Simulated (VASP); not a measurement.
Input of a VASP 6.6.1 run:

The input INCAR:

```
PREC     = Accurate       # precision mode
ENCUT    = 520            # plane-wave cutoff, eV
EDIFF    = 1E-7           # SCF threshold, eV
ISMEAR   = 0              # smearing method
SIGMA    = 0.05           # smearing width, eV
LREAL    = F              # projectors in reciprocal space
LASPH    = T              # aspherical terms in the spheres
NELM     = 150            # most SCF steps
ALGO     = Normal         # electronic algorithm
ISIF     = 2              # what is computed and relaxed
LWAVE    = F              # write WAVECAR
LCHARG   = T              # write CHGCAR
ISPIN    = 2              # spin polarisation
MAGMOM   = 0 0            # initial moments
LORBIT   = 11             # projections on sites
GGA      = PE             # functional
LELF     = T              # ELF
LVHAR    = T            
NBANDS   = 14             # bands
```

File KPOINTS:

```
Automatic mesh
0
Gamma
  12 12 12
```

Contents of POSCAR:

```
Li
1.0
    3.4333883515      0.0000000000      0.0000000000
    0.0000000000      3.4333883515      0.0000000000
    0.0000000000      0.0000000000      3.4333883515
Li
2
Direct
    0.0000000000      0.0000000000      0.0000000000
    0.5000000000      0.5000000000      0.5000000000
```

Potentials or basis: VASP PAW PBE potentials, release 64 (Li_sv).

Command:

```sh
$ cat potpaw_PBE.64/Li_sv/POTCAR > POTCAR
$ mpirun -np 1 vasp_std > vasp.out
```

Question: What does it give for the net moment?

Answer: 0.00 μB per cell.

Question: Estimate the band gap on the k mesh.

Answer: Zero (filled and empty bands overlap).

Time and hardware: the PBE single point behind this (2 atoms in its input) took 30 s on one MPI rank of Intel Xeon 6975P-C (Granite Rapids). The host was shared with other jobs, which can slow a run.
